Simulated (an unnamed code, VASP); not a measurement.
One calculation of SiO2, two programs

Contents of INCAR:

```
PREC = Accurate
ENCUT = 520
EDIFF = 1E-7
ISMEAR = 0
SIGMA = 0.01
LREAL = False
LASPH = True
NELM = 120
ALGO = Normal
ISIF = 2
LWAVE = False
LCHARG = False
GGA = PE
IBRION = 2
NSW = 80
EDIFFG = -0.003
GGA_COMPAT = False
NELMIN = 4
```

File KPOINTS:

```
regular mesh
0
Gamma
  4 4 4
```

POSCAR

```
SiO2
1.0
    4.9158000000      0.0000000000      0.0000000000
   -2.4579000000      4.2572076799      0.0000000000
    0.0000000000      0.0000000000      5.4091000000
Si O
3 6
Direct
    0.5303000000      0.0000000000      0.3333333333
    0.0000000000      0.5303000000      0.6666666667
    0.4697000000      0.4697000000      0.0000000000
    0.1462000000      0.4142000000      0.8810000000
    0.5858000000      0.7320000000      0.2143333333
    0.2680000000      0.8538000000      0.5476666667
    0.4142000000      0.1462000000      0.1190000000
    0.7320000000      0.5858000000      0.7856666667
    0.8538000000      0.2680000000      0.4523333333
```

Input for the unnamed code:

```yaml
crystal:
  lattice:
    - [4.9158, 0.0, 0.0]
    - [-2.4579, 4.2572076799, 0.0]
    - [0.0, 0.0, 5.4091]
  atoms:
    - { symbol: Si, position: [0.5303, 0.0, 0.3333333333] }
    - { symbol: Si, position: [0.0, 0.5303, 0.6666666667] }
    - { symbol: Si, position: [0.4697, 0.4697, 0.0] }
    - { symbol: O, position: [0.1462, 0.4142, 0.881] }
    - { symbol: O, position: [0.5858, 0.732, 0.2143333333] }
    - { symbol: O, position: [0.268, 0.8538, 0.5476666667] }
    - { symbol: O, position: [0.4142, 0.1462, 0.119] }
    - { symbol: O, position: [0.732, 0.5858, 0.7856666667] }
    - { symbol: O, position: [0.8538, 0.268, 0.4523333333] }
scf:
  occupations: { method: fixed }
output:
  forces: true
  stress: true
  eigenvalues: true
  write_density: true
  write_potential: true
  elf: true
  volumetric_format: npy
hamiltonian:
  xc: pbe
basis:
  ecutwfc: 700
kpoints:
  mp_grid: { grid: [4, 4, 4] }
relax:
  f_tol: 0.003
  max_steps: 60
```

Alike in both runs: task relaxation of the atoms; functional PBE; k mesh 4 × 4 × 4; no spin polarisation.

|  | VASP | unnamed code |
| --- | --- | --- |
| version | VASP 6.6.1 | unnamed code |
| potentials or method | VASP PAW PBE potentials, release 64 (Si, O) | scalar-relativistic, plane waves, PAW |
| plane-wave cutoff (eV) | 520 | 700 |
| occupations | gaussian, width 0.01 eV | fixed |
| valence electrons in the cell | 48 | 48 |

```csv
,VASP,unnamed code,unnamed code less VASP
"gap on the k mesh at the Fermi level, each at its own relaxed structure (eV)",5.87,5.87,+0.002
```

The unnamed code's warnings: stress scf threshold loose.

How long it took:

|  | unnamed code | VASP |
| --- | --- | --- |
| wall time | 27 s | not given |
| run on | 4 threads | 1 core |
| processor | Arm Neoverse N1 | virtual AMD Turin |
| launch command | `dft run input.yaml --threads 4 --pin off --max-ram 8192MiB --backend cpu --events-out ev --progress --plain --runs-dir out` | `mpirun -np 1 vasp_std > vasp.out` |

Each run was timed once on a host shared with other jobs, which can slow it. The unnamed code's time covers its whole relaxation, of 7 steps. The unnamed code was a development build. These times show the scale of the cost.
